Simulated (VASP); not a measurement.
## B2As3: single point with r2SCAN

B2As3:

```xyz
5
Lattice="3.7956 0.0000 0.0000 -1.8978 3.2871 0.0000 0.0000 0.0000 5.9053" Properties=species:S:1:pos:R:3 pbc="T T T"
B     0.0000    2.1914    1.4468
B     1.8978    1.0957    4.4585
As    0.0000    0.0000    0.0000
As    0.0000    2.1914    3.8089
As    1.8978    1.0957    2.0964
```

```json
{
  "Program": "VASP 6.6.1",
  "Task": "single point",
  "Functional": "r2SCAN",
  "Potentials or basis": "VASP PAW PBE potentials, release 64 (B, As)",
  "Cutoff": "550 eV",
  "k mesh": "6 × 6 × 4",
  "Occupations": "gaussian, width 0.1 eV",
  "Spin": "no spin polarisation",
  "Dipole correction": "no",
  "Further INCAR settings": "ALGO = Normal; EDIFF = 1e-06; NBANDS = 18"
}
```

* Pressure: -0.5 GPa
* Largest force: 0.660 eV/Å
* Band gap on the k mesh: zero (an odd number of electrons rules out a gap without spin polarisation)

Forces on the atoms (eV/Å):
```
B    0.000  0.000  0.149
B    0.000  0.000 -0.149
As   0.000  0.000  0.000
As   0.000  0.000  0.660
As   0.000  0.000 -0.660
```

Stress tensor (GPa, compression positive):
```
-2.31  0.00  0.00
 0.00 -2.31  0.00
 0.00  0.00  3.25
```

Levels at points of the mesh, in eV from the Fermi level:
```csv
k point,band 8,band 9,band 10,band 11,band 12,band 13
"(0.00, 0.00, 0.00)",-1.80,-1.80,-1.22,-1.22,-0.98,0.42
"(0.50, 0.00, 0.00)",-3.00,-2.27,-1.47,-1.18,-0.63,2.94
"(0.00, 0.00, 0.50)",-1.86,-1.86,-1.34,-1.34,-0.56,0.78
"(0.50, 0.00, 0.50)",-4.31,-3.46,-3.43,-0.05,0.57,1.86
```

Wall time 3 min on 1 thread of Intel(R) Xeon(R) Processor (Emerald Rapids), with other jobs on the host, peak memory 0.21 GiB.

Caveat: the stress differs along the axes, from -2 to 3 GPa; the PAW data sets were made with another functional, which shifts forces and pressure a little; an odd number of electrons without spin polarisation forces a metal; a magnetic or distorted state may lie lower.
